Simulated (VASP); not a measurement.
# LiH (Pm-3m) in VASP: G0W0 quasiparticle levels with PBE

Aim: the G0W0 quasiparticle levels of LiH with PBE.

Everything below comes from runs of VASP 6.6.1. Logs are shortened: lines on timing, memory, paths and dates and some standing lists are left out, and cuts for length are marked.

## (1) The cell of the first run

The structure is cubic, space group Pm-3m (No. 221). The conventional cell has a = 2.502 Å, b = 2.502 Å, c = 2.502 Å, α = 90.00°, β = 90.00°, γ = 90.00°. Within 2.9 Å of Li (site symmetry m-3m) lie 8 H at 2.17 Å and 6 Li at 2.50 Å. H (site symmetry m-3m) has 8 Li at 2.17 Å and 6 H at 2.50 Å within 2.9 Å.

## (2) G0W0 quasiparticle levels, PBE

Input file POSCAR:

```
LiH
1.0
    2.5016587117      0.0000000000      0.0000000000
    0.0000000000      2.5016587117      0.0000000000
    0.0000000000      0.0000000000      2.5016587117
Li H
1 1
Direct
    0.0000000000      0.0000000000      0.0000000000
    0.5000000000      0.5000000000      0.5000000000
```

Input file INCAR.step1:

```
ALGO = Normal
EDIFF = 1E-8
ENCUT = 500
GGA = PE
ISMEAR = 0
LASPH = True
LCHARG = False
LREAL = False
LWAVE = True
NELM = 100
PREC = Accurate
SIGMA = 0.01
```

Input file INCAR.step2:

```
ALGO = Exact
EDIFF = 1E-8
ENCUT = 500
GGA = PE
ISMEAR = 0
ISTART = 1
LASPH = True
LCHARG = False
LOPTICS = True
LREAL = False
LWAVE = True
NBANDS = 167
NELM = 1
PREC = Accurate
SIGMA = 0.01
```

Input file INCAR.step3:

```
ALGO = EVGW0
EDIFF = 1E-8
ENCUT = 500
ENCUTGW = 200
GGA = PE
ISMEAR = 0
ISTART = 1
LASPH = True
LCHARG = False
LREAL = False
LWAVE = False
NBANDS = 167
NBANDSGW = 9
NELMGW = 1
NOMEGA = 96
OMEGAMAX = 30
PREC = Accurate
PRECFOCK = Fast
SIGMA = 0.01
```

Input file KPOINTS:

```
k-points
0
Gamma
  6 6 6
```

Potentials or basis: VASP PAW PBE potentials, release 64 (Li_GW, H_GW).

On the command line:

```
$ cat potpaw_PBE.64/Li_GW/POTCAR potpaw_PBE.64/H_GW/POTCAR > POTCAR
$ cp INCAR.step1 INCAR
$ mpirun -np 1 vasp_std > vasp.out
$ cp INCAR.step2 INCAR
$ mpirun -np 1 vasp_std > vasp.out
$ cp INCAR.step3 INCAR
$ mpirun -np 1 vasp_std > vasp.out
```

OUTCAR:

```text
EDIFF = 1E-8
   ENCUT = 500
   ENCUTGW = 200
   GGA = PE
   ISMEAR = 0
   ISTART = 1
   LASPH = True
   LREAL = False
   NELMGW = 1
   PREC = Accurate
   PRECFOCK = Fast

 ion  position               nearest neighbor table
   1  0.000  0.000  0.000-   2 2.17   2 2.17   2 2.17   2 2.17   2 2.17   2 2.17   2 2.17   2 2.17

   2  0.500  0.500  0.500-   1 2.17   1 2.17   1 2.17   1 2.17   1 2.17   1 2.17   1 2.17   1 2.17

  LATTYP: Found a simple cubic cell.
 ALAT       =     2.5016587117

  Lattice vectors:

 A1 = (   2.5016587117,   0.0000000000,   0.0000000000)
 A2 = (   0.0000000000,   2.5016587117,   0.0000000000)
 A3 = (   0.0000000000,   0.0000000000,   2.5016587117)

Analysis of symmetry for initial positions (statically):
=====================================================================
 Subroutine PRICEL returns:
 Original cell was already a primitive cell.

 Routine SETGRP: Setting up the symmetry group for a
 simple cubic supercell.

 Subroutine GETGRP returns: Found 48 space group operations
 (whereof 48 operations were pure point group operations)
 out of a pool of 48 trial point group operations.

The static configuration has the point symmetry O_h .

Analysis of symmetry for dynamics (positions and initial velocities):
=====================================================================
 Subroutine PRICEL returns:
 Original cell was already a primitive cell.

 Routine SETGRP: Setting up the symmetry group for a
 simple cubic supercell.

 Subroutine GETGRP returns: Found 48 space group operations
 (whereof 48 operations were pure point group operations)
 out of a pool of 48 trial point group operations.

The dynamic configuration has the point symmetry O_h .

 Subroutine INISYM returns: Found 48 space group operations
 (whereof 48 operations are pure point group operations),
 and found     1 'primitive' translations

----------------------------------------------------------------------------------------

                                     Primitive cell

  volume of cell :      15.6561

  direct lattice vectors                    reciprocal lattice vectors
     2.501658712  0.000000000  0.000000000     0.399734782  0.000000000  0.000000000
     0.000000000  2.501658712  0.000000000     0.000000000  0.399734782  0.000000000
     0.000000000  0.000000000  2.501658712     0.000000000  0.000000000  0.399734782

  length of vectors
     2.501658712  2.501658712  2.501658712     0.399734782  0.399734782  0.399734782

  position of ions in fractional coordinates (direct lattice)
     0.000000000  0.000000000  0.000000000
     0.500000000  0.500000000  0.500000000

  ion indices of the primitive-cell ions
   primitive index   ion index
                 1           1
                 2           2

----------------------------------------------------------------------------------------

 KPOINTS: k-points

Automatic generation of k-mesh.
 Grid dimensions read from file:
 generate k-points for:    6    6    6

 Generating k-lattice:

  Cartesian coordinates                     Fractional coordinates (reciprocal lattice)
     0.066622464  0.000000000  0.000000000     0.166666667  0.000000000  0.000000000
     0.000000000  0.066622464  0.000000000     0.000000000  0.166666667  0.000000000
     0.000000000  0.000000000  0.066622464     0.000000000  0.000000000  0.166666667

  Length of vectors
     0.066622464  0.066622464  0.066622464

  Shift w.r.t. Gamma in fractional coordinates (k-lattice)
     0.000000000  0.000000000  0.000000000

 Subroutine IBZKPT returns following result:
 ===========================================

 Found     20 irreducible k-points:

 Following reciprocal coordinates:
            Coordinates               Weight
  0.000000  0.000000  0.000000      1.000000
  0.166667  0.000000  0.000000      6.000000
  0.333333  0.000000  0.000000      6.000000
  0.500000  0.000000  0.000000      3.000000
  0.166667  0.166667  0.000000     12.000000
  0.333333  0.166667  0.000000     24.000000
[... 12 lines left out ...]
  0.500000  0.500000  0.333333      6.000000
  0.500000  0.500000  0.500000      1.000000
   k-points           NKPTS =     20   k-points in BZ     NKDIM =    216   number of bands    NBANDS=    167
   number of dos      NEDOS =    301   number of ions     NIONS =      2
   total plane-waves  NPLWV =   5832
   dimension x,y,z NGX =    18 NGY =   18 NGZ =   18
   dimension x,y,z NGXF=    36 NGYF=   36 NGZF=   36
   ions per type =               1   1
   NGX,Y,Z   is equivalent  to a cutoff of  11.96, 11.96, 11.96 a.u.
   NGXF,Y,Z  is equivalent  to a cutoff of  23.92, 23.92, 23.92 a.u.
 SYSTEM =  unknown system
   PREC   = accura    normal or accurate (medium, high low for compatibility)
   ISTART =      1    job   : 0-new  1-cont  2-samecut
   ICHARG =      0    charge: 1-file 2-atom 10-const
   ISPIN  =      1    spin polarized calculation?
   LNONCOLLINEAR =      F non collinear calculations
   LSORBIT =      F    spin-orbit coupling
   LASPH  =      T    aspherical Exc in radial PAW
   ENCUT  =  500.0 eV  36.75 Ry    6.06 a.u.   4.56  4.56  4.56*2*pi/ulx,y,z
   NELM   =     60;   NELMIN=  2; NELMDL=  0     # of ELM steps
   EDIFF  = 0.1E-07   stopping-criterion for ELM
   LREAL  =      F    real-space projection
   EDIFFG = 0.1E-06   stopping-criterion for IOM
   NSW    =      0    number of steps for IOM
   IBRION =     -1    ionic relax: 0-MD 1-quasi-New 2-CG
   NFREE  =      0    steps in history (QN), initial steepest desc. (CG)
   ISIF   =      0    stress and relaxation
   ISYM   =      3    0-nonsym 1-usesym 2-fastsym
   POTIM  = 0.5000    time-step for ionic-motion
   TEBEG  =    0.0;   TEEND  =   0.0 temperature during run
   PSTRESS=    0.0 pullay stress
   NELECT =       2.0000    total number of electrons
   NUPDOWN=      -1.0000    fix difference up-down
   EMIN   =  10.00;   EMAX   =-10.00  energy-range for DOS
   EFERMI =   0.00;   METHOD = LEGACY
   ISMEAR =     0;   SIGMA  =   0.01  broadening in eV -4-tet -1-fermi 0-gaus
   EFERMI_NEDOS =   21; number of points for ismear=-14 and -15
   IALGO  =     38    algorithm
   IMIX   =      4    mixing-type and parameters
     AMIX     =   0.40;   BMIX     =  1.00
     AMIX_MAG =   1.60;   BMIX_MAG =  1.00
  volume/ion in A,a.u.               =       7.83        52.83
  Fermi-wavevector in a.u.,A,eV,Ry     =   0.824499  1.558077  9.249220  0.679799
  Thomas-Fermi vector in A             =   1.936194
   LORBIT       =      0    0 simple, 1 ext, 2 COOP (PROOUT), +10 PAW based schemes
   GGA     = PE    functional components
   LHFCALC =     T    Hartree Fock is set to
   PRECFOCK=fast      Normal, Fast or Accurate (Low or Medium for compatibility)
   ENCUT4O =  -1.0   cutoff for four orbital integrals eV
   NKREDX  =     1    reduce k-point grid by
   NKREDY  =     1    reduce k-point grid by
   NKREDZ  =     1    reduce k-point grid by
   AEXX    =    1.0000 exact exchange contribution
   HFSCREEN=    0.0000 screening length (either q_TF or 0.3 A-1)
   HFSCREENC=   0.0000 screening length for correlation (either q_TF or 0.3 A-1)
   ENCUTFOCK=  -1.0 apply spherical cutoff to Coloumb kernel
   IVDW    =     0    specifies the selected vdW correction
   LEPSILON=     F    determine dielectric tensor
   LRPA    =     F    only Hartree local field effects (RPA)
   LRPAFORCE           =     F    calculate RPA forces
   ENCUTGW             = 200.0    cutoff for response function in eV
   ENCUTGWSOFT         = 160.0    soft cutoff for Coulomb kernel in GW response function in eV
   ENCUTLF             =  -1.0    cutoff for local field effects
   NELMGW              =     1    number of iterations in solving QP/BSE equation
   NELMHF              =     1    number of iterations in the inner HF iteration
   NKREDLFX            =     1    NKREDLFY  =   1   NKREDLFZ  =   1
 non-spin polarized calculation
 Gauss-broadening in eV      SIGMA  =   0.01
  energy-cutoff  :      500.00
  volume of cell :       15.66
 maximum number of plane-waves:       432
  NGX = 12; NGY = 12; NGZ = 12
   NGX =  9   NGY =  9   NGZ =  9
 maximum number of plane-waves:       110

 QP shifts <psi_nk| G(iteration)W_0 |psi_nk>: iteration 1
 for sc-GW calculations column KS-energies equals QP-energies in previous step
 and V_xc(KS)=  KS-energies - (<T + V_ion + V_H > + <T+V_H+V_ion>^1  + <V_x>^1)

 k-point   1 :       0.0000    0.0000    0.0000
  band No.  KS-energies  QP-energies   sigma(KS)   V_xc(KS)     V^pw_x(r,r')   Z            occupation Imag(sigma)

      1      -8.1330      -9.4258     -11.3431      -9.4107     -15.2458       0.6690       2.0000       0.4029
      2      12.7095      13.4630      -6.8121      -7.8209      -1.5592       0.7469       0.0000      -0.5825
      3      12.7095      13.4630      -6.8121      -7.8209      -1.5592       0.7469       0.0000      -0.5825
      4      12.7095      13.4630      -6.8121      -7.8209      -1.5592       0.7469       0.0000      -0.5825
      5      13.2834      13.6463     -10.3785     -10.9063      -3.8260       0.6874       0.0000      -0.9270
      6      15.8463      16.0425      -7.0792      -7.3095      -1.2859       0.8519       0.0000      -1.7032
      7      15.8463      16.0425      -7.0792      -7.3095      -1.2859       0.8519       0.0000      -1.7032
      8      32.4343      34.4168      -6.8794      -9.3330      -1.3392       0.8080       0.0000      -1.9085
      9      32.4343      34.4168      -6.8794      -9.3330      -1.3392       0.8080       0.0000      -1.9085

 k-point   2 :       0.1667    0.0000    0.0000
  band No.  KS-energies  QP-energies   sigma(KS)   V_xc(KS)     V^pw_x(r,r')   Z            occupation Imag(sigma)

      1      -7.7160      -9.0062     -11.3690      -9.4505     -15.0531       0.6726       2.0000       0.3579
      2       7.7677       8.2887      -7.2460      -7.9531      -2.3417       0.7367       0.0000      -0.2793
      3      13.2017      13.6249      -9.7566     -10.3662      -3.4136       0.6942       0.0000      -0.8655
      4      13.3298      14.0803      -6.8122      -7.8106      -1.4941       0.7517       0.0000      -0.6591
      5      13.3298      14.0803      -6.8122      -7.8106      -1.4941       0.7517       0.0000      -0.6591
      6      16.5176      16.7570      -7.0064      -7.3028      -1.2499       0.8079       0.0000      -1.7278
      7      21.8115      22.6570      -6.5985      -7.6008      -1.0327       0.8436       0.0000      -1.9133
      8      28.8928      30.7517      -6.5286      -8.6556      -1.2955       0.8740       0.0000      -2.0987
      9      28.8928      30.7517      -6.5286      -8.6556      -1.2955       0.8740       0.0000      -2.0987
[... 222 lines left out ...]
 k-point  20 :       0.5000    0.5000    0.5000
  band No.  KS-energies  QP-energies   sigma(KS)   V_xc(KS)     V^pw_x(r,r')   Z            occupation Imag(sigma)

      1       0.7538      -0.3588     -13.8141     -12.3577     -14.6446       0.7639       2.0000       0.0671
      2       7.1468       7.8181      -6.2140      -7.1229      -1.3204       0.7385       0.0000      -0.2129
      3       7.1468       7.8181      -6.2140      -7.1229      -1.3204       0.7385       0.0000      -0.2129
      4       7.1468       7.8181      -6.2140      -7.1229      -1.3204       0.7385       0.0000      -0.2129
      5       9.4942       9.9442      -7.6526      -8.2399      -3.0159       0.7662       0.0000      -0.3488
      6       9.4942       9.9442      -7.6526      -8.2399      -3.0159       0.7662       0.0000      -0.3488
      7       9.4942       9.9442      -7.6526      -8.2399      -3.0159       0.7662       0.0000      -0.3488
      8      22.2975      23.1056      -6.4205      -7.4134      -0.6622       0.8138       0.0000      -1.6335
      9      45.7332      48.8881      -7.3853     -10.8595      -1.9186       0.9081       0.0000      -4.0812
```

Run time: 6.8 min. Hardware: 1 thread of Intel Xeon 8259CL, shared host; peak memory 0.52 GiB.

Results:

```
Quasiparticle gap                                   : 2.26 eV
Least direct quasiparticle gap                      : 6.15 eV
Band gap of the starting levels on the mesh         : 0.67 eV
Least direct gap of the starting levels on the mesh : 4.21 eV
```

Caveat: the k points lie up to 0.42 Å⁻¹ apart; bands, screening cutoff and mesh are small and nothing is extrapolated, so the quasiparticle values aren't converged; the structure was generated, so it needn't be the stable form of LiH.
